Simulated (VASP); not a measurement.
As: single point with LDA

As:

```xyz
4
Lattice="1.8250 -5.5000 0.0000 1.8250 5.5000 0.0000 0.0000 0.0000 4.4700" Properties=species:S:1:pos:R:3 pbc="T T T"
As    1.8250    1.2100    2.5032
As    1.8250   -4.2900    4.2018
As    1.8250   -1.2100    1.9668
As    1.8250    4.2900    0.2682
```

```yaml
Program: VASP 6.6.1
Task: single point
Functional: LDA
Potentials_or_basis: VASP PAW LDA potentials, release 64 (As_d)
Cutoff: 510 eV
k_mesh: 8 × 8 × 6
Occupations: fermi-dirac, width 0.05 eV
Spin: no spin polarisation
```

```json
{"Pressure": "-1.6 GPa", "Largest force": "0.164 eV/Å"}
```

Forces in eV/Å, atoms in the order of the input:
```
As   0.000  0.002  0.164
As   0.000  0.002 -0.164
As   0.000 -0.002 -0.164
As   0.000 -0.002  0.164
```

Stress tensor (GPa, compression positive):
```
-0.84  0.00  0.00
 0.00 -1.50  0.00
 0.00  0.00 -2.57
```

Levels at points of the mesh, in eV from the Fermi level:
```
           k point  band 27  band 28  band 29  band 30  band 31  band 32  band 33  band 34
(0.00, 0.00, 0.00)    -2.98    -2.21    -1.83    -1.03     1.97     2.04     2.52     3.39
(0.50, 0.00, 0.00)    -2.48    -2.48    -2.33    -2.33     0.84     0.84     1.03     1.03
(0.50, 0.50, 0.00)    -3.34    -1.64    -1.22    -0.36     0.15     1.98     2.38     3.02
(0.00, 0.00, 0.50)    -1.93    -1.93    -0.59    -0.59     1.02     1.02     2.08     2.08
(0.50, 0.00, 0.50)    -4.60    -4.60    -1.79    -1.79     1.98     1.98     4.60     4.60
(0.50, 0.50, 0.50)    -1.86    -1.86    -1.09    -1.09     1.47     1.47     1.74     1.74
```

It took 8.9 min on 1 thread of AMD EPYC 7571, on a shared host, peak memory 0.3 GiB.
